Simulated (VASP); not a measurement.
Wanted: the native input for a VASP 6.6.1 run.

```
Task                   : relaxation of cell and atoms
Functional             : PBE
Potentials or basis    : VASP PAW PBE potentials, release 64 (Mn_pv, As)
Cutoff                 : 500 eV
k mesh                 : 7 × 7 × 7
Occupations            : fermi-dirac, width 0.1 eV
Spin                   : collinear spin, ferromagnetic start
Starting moments       : [4.0, 0.0] μB
Hubbard terms          : Mn d U = 3.9 eV
Dipole correction      : no
Further INCAR settings : ALGO = Normal; EDIFF = 1e-07; IBRION = 2; EDIFFG = -0.01; NSW = 35; ISIF = 3
```

The structure of MnAs lies in POSCAR:

```
MnAs
1.0
    0.0000000000      2.8550000000      2.8550000000
    2.8550000000      0.0000000000      2.8550000000
    2.8550000000      2.8550000000      0.0000000000
Mn As
1 1
Direct
    0.0000000000      0.0000000000      0.0000000000
    0.2500000000      0.2500000000      0.2500000000
```

These files were run (other wordings do the same):

INCAR

```
PREC = Accurate ; ENCUT = 500
EDIFF = 1E-7 ; ISMEAR = -1
SIGMA = 0.1 ; LREAL = False
LASPH = True ; NELM = 200
ALGO = Normal ; ISIF = 3
LWAVE = False ; LCHARG = False
ISPIN = 2 ; MAGMOM = 4 0
LORBIT = 11 ; LMAXMIX = 4
LDAU = True ; LDAUTYPE = 2
LDAUL = 2 -1 ; LDAUU = 3.9 0
LDAUJ = 0 0 ; LDAUPRINT = 1
GGA = PE ; IBRION = 2
NSW = 35 ; EDIFFG = -0.01
GGA_COMPAT = False ; NELMIN = 4
```

KPOINTS

```
regular mesh
0
Gamma
  7 7 7
```

Potentials or basis: VASP PAW PBE potentials, release 64 (Mn_pv, As).

Run with:

```console
$ cat potpaw_PBE.64/Mn_pv/POTCAR potpaw_PBE.64/As/POTCAR > POTCAR
$ mpirun -np 1 vasp_std > vasp.out
```

Results of the run:

```
Relaxed volume                                        : 25.59 Å³/atom
Relaxed cell                                          : a = 4.168 Å, b = 4.168 Å, c = 4.168 Å, α = 60.00°, β = 60.00°, γ = 60.00°
Space group after relaxing (to 0.1 Å)                 : F-43m (No. 216)
Energy gained by relaxing                             : 37.2 meV/atom
Ionic steps                                           : 3
Pressure after relaxing                               : 0.0 GPa
Band gap on the k mesh                                : zero (filled and empty bands overlap)
Net moment                                            : 4.00 μB per cell
Site moments                                          : Mn +4.33; As -0.35 μB
Valence electrons inside the program's atomic spheres : Mn 11.36; As 2.80
```

Caveat: a cell with one magnetic atom can't hold antiferromagnetic order, which such compounds often take; the U is typed as a test and isn't derived for this compound.

Wall time 2.2 min on 1 thread of Intel Xeon 8481C, on a shared host, peak memory 0.2 GiB.
